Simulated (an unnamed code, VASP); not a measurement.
One calculation of HfH2, two programs

The input INCAR:

```
  ALGO = Normal
  EDIFF = 1E-6
  ENCUT = 500
  GGA = PE
  GGA_COMPAT = False
  ISIF = 2
  ISMEAR = 0
  LASPH = True
  LCHARG = True
  LELF = True
  LREAL = False
  LVHAR = True
  LWAVE = False
  NBANDS = 21
  NELM = 120
  PREC = Accurate
  SIGMA = 0.1
```

File KPOINTS:

```
k-points
0
Gamma
  4 4 4
```

Contents of POSCAR:

```
HfH2
1.0
    4.0617810700      0.0000000000      0.0000000000
    0.0000000000      4.0617810700      0.0000000000
    0.0000000000      0.0000000000      5.1763272900
Hf H
2 4
Direct
    0.5000000000      0.5000000000      0.4232951300
    0.0000000000      0.0000000000      0.9440280200
    0.2039035900      0.5000000000      0.7423132000
    0.7960964100      0.5000000000      0.7423132000
    0.5000000000      0.2039035900      0.7423132000
    0.5000000000      0.7960964100      0.7423132000
```

Input for the unnamed code:

```yaml
crystal:
  lattice:
    - [4.06178107, 0.0, 0.0]
    - [0.0, 4.06178107, 0.0]
    - [0.0, 0.0, 5.17632729]
  atoms:
    - { symbol: Hf, position: [0.5, 0.5, 0.42329513] }
    - { symbol: Hf, position: [0.0, 0.0, 0.94402802] }
    - { symbol: H, position: [0.20390359, 0.5, 0.7423132] }
    - { symbol: H, position: [0.79609641, 0.5, 0.7423132] }
    - { symbol: H, position: [0.5, 0.20390359, 0.7423132] }
    - { symbol: H, position: [0.5, 0.79609641, 0.7423132] }
basis:
  ecutwfc: 420
kpoints:
  mp_grid: { grid: [4, 4, 4] }
hamiltonian:
  xc: pbe
scf:
  occupations: { method: gaussian, width: 0.1 }
  lower_state_search: "off"
output:
  forces: true
  stress: true
  eigenvalues: true
```

Alike in both runs: task single point; functional PBE; k mesh 4 × 4 × 4; occupations gaussian, width 0.1 eV; no spin polarisation.

|  | VASP | unnamed code |
| --- | --- | --- |
| version | VASP 6.6.1 | unnamed code |
| potentials or method | VASP PAW PBE potentials, release 64 (Hf_pv, H), cutoff 500 eV | scalar-relativistic, plane waves, PAW |
| valence electrons in the cell | 24 | 56 |

|  | VASP | unnamed code | unnamed code less VASP |
| --- | --- | --- | --- |
| gap on the k mesh at the Fermi level (eV) | none | none | - |
| pressure (GPa) | -20.0 | -19.6 | +0.37 |
| traceless stress, the component that is largest in VASP (GPa) | -0.78 | -0.78 | -0.002 |
| rms of the force components (eV/Å) | 0.246 | 0.238 | -0.0081 |

Atom by atom the forces differ by 0.011 eV/Å (rms over components). A gap of «none» marks a metal or a gap that the smearing closes. VASP's potentials hold 24 valence electrons a cell and the unnamed code's 56, so a difference there can come from the potentials and not from the codes.

The k mesh is coarse, so the values compare programs but aren't converged. Neither program's run includes spin-orbit coupling.

Run times:

- unnamed code: 5.1 s of wall time on 1 thread of an Intel Xeon Platinum 8259CL (Skylake/Cascade Lake), started by `dft run input.yaml --threads 1 --pin off --max-ram 2560MiB --backend cpu --events-out ev --progress --plain --runs-dir out`.

Each time is that of a single run on a shared host, so it is rough. A time includes anything else that the run computed. The unnamed code was a development build.
